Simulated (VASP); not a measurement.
# Pt (Fm-3m) in VASP: single point with PBE+D4

Aim: the single point of Pt with PBE+D4.

Program: VASP 6.6.1. These are calculated values, not measurements. Logs are shortened: lines on timing, memory, paths and dates and some standing lists are left out, and cuts for length are marked.

## Step 1: The cell of the first run

It takes space group Fm-3m (No. 225, cubic). The conventional cell has a = 3.933 Å, b = 3.933 Å, c = 3.933 Å, α = 90.00°, β = 90.00°, γ = 90.00°. Within 3.7 Å of Pt (site symmetry m-3m) lie 12 Pt at 2.78 Å.

## Step 2: Single point, PBE+D4

The input, INCAR:

```
SYSTEM = Pt
ALGO = Normal
EDIFF = 1E-6
ENCUT = 500
GGA = PE
GGA_COMPAT = .False.
ISIF = 2
ISMEAR = 0
IVDW = 13
LASPH = .True.
LCHARG = .False.
LREAL = .False.
LWAVE = .False.
NBANDS = 11
NELM = 120
PREC = Accurate
SIGMA = 0.1
```

The input, KPOINTS:

```
k-points
0
Gamma
  18 18 18
  0 0 0
```

The input, POSCAR:

```
Pt
1.0
    0.0000000000      1.9667132395      1.9667132395
    1.9667132395      0.0000000000      1.9667132395
    1.9667132395      1.9667132395      0.0000000000
Pt
1
Direct
    0.0000000000      0.0000000000      0.0000000000
```

Potentials or basis: VASP PAW PBE potentials, release 64 (Pt).

Started as:

```console
cat potpaw_PBE.64/Pt/POTCAR > POTCAR
mpirun -np 1 vasp_std > vasp.out
```

OUTCAR:

```text
SYSTEM = Pt
   EDIFF = 1E-6
   ENCUT = 500
   GGA = PE
   ISIF = 2
   ISMEAR = 0
   IVDW = 13
   LASPH = .True.
   LREAL = .False.
   NELM = 120
   PREC = Accurate

 ion  position               nearest neighbor table
   1  0.000  0.000  0.000-

  LATTYP: Found a face centered cubic cell.
 ALAT       =     3.9334264790

  Lattice vectors:

 A1 = (   0.0000000000,   1.9667132395,   1.9667132395)
 A2 = (   1.9667132395,   0.0000000000,   1.9667132395)
 A3 = (   1.9667132395,   1.9667132395,   0.0000000000)

Analysis of symmetry for initial positions (statically):
=====================================================================
 Subroutine PRICEL returns:
 Original cell was already a primitive cell.

 Routine SETGRP: Setting up the symmetry group for a
 face centered cubic supercell.

 Subroutine GETGRP returns: Found 48 space group operations
 (whereof 48 operations were pure point group operations)
 out of a pool of 48 trial point group operations.

The static configuration has the point symmetry O_h .

Analysis of symmetry for dynamics (positions and initial velocities):
=====================================================================
 Subroutine PRICEL returns:
 Original cell was already a primitive cell.

 Routine SETGRP: Setting up the symmetry group for a
 face centered cubic supercell.

 Subroutine GETGRP returns: Found 48 space group operations
 (whereof 48 operations were pure point group operations)
 out of a pool of 48 trial point group operations.

The dynamic configuration has the point symmetry O_h .

 Subroutine INISYM returns: Found 48 space group operations
 (whereof 48 operations are pure point group operations),
 and found     1 'primitive' translations

----------------------------------------------------------------------------------------

                                     Primitive cell

  volume of cell :      15.2143

  direct lattice vectors                    reciprocal lattice vectors
     0.000000000  1.966713239  1.966713239    -0.254231268  0.254231268  0.254231268
     1.966713239  0.000000000  1.966713239     0.254231268 -0.254231268  0.254231268
     1.966713239  1.966713239  0.000000000     0.254231268  0.254231268 -0.254231268

  length of vectors
     2.781352537  2.781352537  2.781352537     0.440341472  0.440341472  0.440341472

  position of ions in fractional coordinates (direct lattice)
     0.000000000  0.000000000  0.000000000

  ion indices of the primitive-cell ions
   primitive index   ion index
                 1           1

----------------------------------------------------------------------------------------

 KPOINTS: k-points

Automatic generation of k-mesh.
 Grid dimensions read from file:
 generate k-points for:   18   18   18

 Generating k-lattice:

  Cartesian coordinates                     Fractional coordinates (reciprocal lattice)
    -0.014123959  0.014123959  0.014123959     0.055555556  0.000000000  0.000000000
     0.014123959 -0.014123959  0.014123959     0.000000000  0.055555556  0.000000000
     0.014123959  0.014123959 -0.014123959     0.000000000  0.000000000  0.055555556

  Length of vectors
     0.024463415  0.024463415  0.024463415

  Shift w.r.t. Gamma in fractional coordinates (k-lattice)
     0.000000000  0.000000000  0.000000000

 Subroutine IBZKPT returns following result:
 ===========================================

 Found    195 irreducible k-points:

 Following reciprocal coordinates:
            Coordinates               Weight
  0.000000  0.000000  0.000000      1.000000
  0.055556  0.000000  0.000000      8.000000
  0.111111  0.000000  0.000000      8.000000
  0.166667  0.000000  0.000000      8.000000
  0.222222  0.000000  0.000000      8.000000
  0.277778  0.000000  0.000000      8.000000
[... 16 lines left out ...]
 -0.277778  0.055556  0.000000     24.000000
 -0.222222  0.055556  0.000000     24.000000
 [... further k-points ...]
   k-points           NKPTS =    195   k-points in BZ     NKDIM =    195   number of bands    NBANDS=     11
   number of dos      NEDOS =    301   number of ions     NIONS =      1
   total plane-waves  NPLWV =   8000
   dimension x,y,z NGX =    20 NGY =   20 NGZ =   20
   dimension x,y,z NGXF=    40 NGYF=   40 NGZF=   40
   ions per type =               1
   NGX,Y,Z   is equivalent  to a cutoff of  11.95, 11.95, 11.95 a.u.
   NGXF,Y,Z  is equivalent  to a cutoff of  23.91, 23.91, 23.91 a.u.
 SYSTEM =  Pt
   PREC   = accura    normal or accurate (medium, high low for compatibility)
   ISTART =      0    job   : 0-new  1-cont  2-samecut
   ICHARG =      2    charge: 1-file 2-atom 10-const
   ISPIN  =      1    spin polarized calculation?
   LNONCOLLINEAR =      F non collinear calculations
   LSORBIT =      F    spin-orbit coupling
   LASPH  =      T    aspherical Exc in radial PAW
   ENCUT  =  500.0 eV  36.75 Ry    6.06 a.u.   5.07  5.07  5.07*2*pi/ulx,y,z
   NELM   =    120;   NELMIN=  2; NELMDL= -5     # of ELM steps
   EDIFF  = 0.1E-05   stopping-criterion for ELM
   LREAL  =      F    real-space projection
   EDIFFG = 0.1E-04   stopping-criterion for IOM
   NSW    =      0    number of steps for IOM
   IBRION =     -1    ionic relax: 0-MD 1-quasi-New 2-CG
   NFREE  =      0    steps in history (QN), initial steepest desc. (CG)
   ISIF   =      2    stress and relaxation
   ISYM   =      2    0-nonsym 1-usesym 2-fastsym
   POTIM  = 0.5000    time-step for ionic-motion
   TEBEG  =    0.0;   TEEND  =   0.0 temperature during run
   PSTRESS=    0.0 pullay stress
   NELECT =      10.0000    total number of electrons
   NUPDOWN=      -1.0000    fix difference up-down
   EMIN   =  10.00;   EMAX   =-10.00  energy-range for DOS
   EFERMI =   0.00;   METHOD = LEGACY
   ISMEAR =     0;   SIGMA  =   0.10  broadening in eV -4-tet -1-fermi 0-gaus
   EFERMI_NEDOS =   21; number of points for ismear=-14 and -15
   IALGO  =     38    algorithm
   IMIX   =      4    mixing-type and parameters
     AMIX     =   0.40;   BMIX     =  1.00
     AMIX_MAG =   1.60;   BMIX_MAG =  1.00
  volume/ion in A,a.u.               =      15.21       102.67
  Fermi-wavevector in a.u.,A,eV,Ry     =   1.423390  2.689816 27.565920  2.026038
  Thomas-Fermi vector in A             =   2.543992
   LORBIT       =      0    0 simple, 1 ext, 2 COOP (PROOUT), +10 PAW based schemes
   GGA     = PE    functional components
   LHFCALC =     F    Hartree Fock is set to
   AEXX    =    0.0000 exact exchange contribution
   IVDW    =    13    specifies the selected vdW correction
   LEPSILON=     F    determine dielectric tensor
   LRPA    =     F    only Hartree local field effects (RPA)
 non-spin polarized calculation
 Gauss-broadening in eV      SIGMA  =   0.10
  energy-cutoff  :      500.00
  volume of cell :       15.21
 maximum number of plane-waves:       397
   NGX = 11   NGY = 11   NGZ = 11

 number of electron      10.0000001 magnetization

 Free energy of the ion-electron system (eV)
  ---------------------------------------------------
  ext. energy  EPLUGINS =         0.00000000
  ---------------------------------------------------
  free energy    TOTEN  =        -6.09126936 eV

  energy without entropy =       -6.08045746  energy(sigma->0) =       -6.08586341

 E-fermi :  11.0981     XC(G=0): -13.4382

 val. band max:       11.0971322672   @ k =   0.5000   0.5000   0.0000
 cond. band min:      11.0990434651   @ k =  -0.3333   0.3889   0.1111
 fundamental gap:      0.0019111979
 Fermi energy:        11.0981055739

 k-point     1 :       0.0000    0.0000    0.0000
  band No.  band energies     occupation
      1       0.9787      2.00000
      2       7.3611      2.00000
      3       7.3611      2.00000
      4       7.3611      2.00000
      5       9.4846      2.00000
      6       9.4846      2.00000
      7      25.7611      0.00000
      8      30.6774      0.00000
      9      30.6774      0.00000
     10      30.6774      0.00000
     11      35.9899      0.00000

 k-point     2 :       0.0556    0.0000    0.0000
  band No.  band energies     occupation
      1       1.1022      2.00000
      2       7.3059      2.00000
      3       7.4103      2.00000
      4       7.4103      2.00000
      5       9.4570      2.00000
      6       9.4570      2.00000
      7      25.9530      0.00000
      8      30.0096      0.00000
      9      30.8663      0.00000
     10      30.8663      0.00000
     11      36.7243      0.00000

 k-point     3 :       0.1111    0.0000    0.0000
  band No.  band energies     occupation
      1       1.4615      2.00000
      2       7.1641      2.00000
      3       7.5390      2.00000
      4       7.5390      2.00000
      5       9.3978      2.00000
      6       9.3978      2.00000
      7      26.4747      0.00000
      8      28.6082      0.00000
      9      31.4151      0.00000
     10      31.4151      0.00000
     11      37.5027      0.00000

 k-point     4 :       0.1667    0.0000    0.0000
  band No.  band energies     occupation
      1       2.0180      2.00000
      2       7.0056      2.00000
      3       7.6839      2.00000
      4       7.6839      2.00000
      5       9.3824      2.00000
      6       9.3824      2.00000
      7      26.9647      0.00000
      8      27.1736      0.00000
      9      32.2668      0.00000
     10      32.2668      0.00000
     11      35.9263      0.00000
[... 239 lines left out ...]
 k-point    22 :      -0.3333    0.0556    0.0000
  band No.  band energies     occupation
      1       3.8632      2.00000
      2       7.4575      2.00000
      3       7.5687      2.00000
      4       7.9919      2.00000
      5      10.1667      2.00000
      6      10.9002      1.99488
      7      20.7081      0.00000
      8      26.4164      0.00000
      9      30.6525      0.00000
     10      32.6157      0.00000
     11      35.8122      0.00000

 k-point    23 :      -0.2778    0.0556    0.0000
  band No.  band energies     occupation
      1       3.5670      2.00000
      2       7.1980      2.00000
      3       7.6398      2.00000
      4       7.7122      2.00000
      5       9.6798      2.00000
      6      10.4014      2.00000
      7      22.7862      0.00000
      8      27.1192      0.00000
      9      31.5633      0.00000
     10      34.2259      0.00000
     11      34.4066      0.00000

 k-point    24 :      -0.2222    0.0556    0.0000
  band No.  band energies     occupation
      1       3.0099      2.00000
      2       6.8772      2.00000
      3       7.7477      2.00000
      4       7.8143      2.00000
      5       9.2953      2.00000
      6       9.9661      2.00000
      7      24.7387      0.00000
      8      27.6245      0.00000
      9      32.0749      0.00000
     10      33.5081      0.00000
     11      34.7452      0.00000

 [... further k-points ...]

------------------------ aborting loop because EDIFF is reached ----------------------------------------

  DFT-D4 for vdW energy calculation

  Edisp (eV):   -0.76622

  FORCE on cell =-STRESS in cart. coord.  units (eV):
  Direction    XX          YY          ZZ          XY          YZ          ZX
  --------------------------------------------------------------------------------------
  -------------------------------------------------------------------------------------
  Total      -0.04728    -0.04728    -0.04728    -0.00000     0.00000     0.00000
  in kB      -4.97906    -4.97906    -4.97906    -0.00000     0.00000     0.00000
  external pressure =       -4.98 kB  Pullay stress =        0.00 kB

 VOLUME and BASIS-vectors are now :
 -----------------------------------------------------------------------------
  energy-cutoff  :      500.00
  volume of cell :       15.21
      direct lattice vectors                 reciprocal lattice vectors
     0.000000000  1.966713239  1.966713239    -0.254231268  0.254231268  0.254231268
     1.966713239  0.000000000  1.966713239     0.254231268 -0.254231268  0.254231268
     1.966713239  1.966713239  0.000000000     0.254231268  0.254231268 -0.254231268

 POSITION                                       TOTAL-FORCE (eV/Angst)
 -----------------------------------------------------------------------------------
      0.00000      0.00000      0.00000         0.000000      0.000000      0.000000
 -----------------------------------------------------------------------------------
    total drift:                                0.000000      0.000000      0.000000

  FREE ENERGIE OF THE ION-ELECTRON SYSTEM (eV)
  ---------------------------------------------------
  free  energy   TOTEN  =        -6.8574876731 eV

  energy  without entropy=       -6.8466757811  energy(sigma->0) =       -6.85208173
```

Wall time 23 s (1 thread of Intel Xeon (Emerald Rapids), shared host); peak memory 0.15 GiB.

Results:

```yaml
Free_energy: -6.8575 eV
Pressure: -0.5 GPa
Band_gap_on_the_k_mesh: zero (bands 5 and 6 overlap by 2.20 eV)
Dispersion_energy_per_atom: -0.766 eV
```

Caveat: spin-orbit coupling is left out, which moves the levels of the heavy elements.
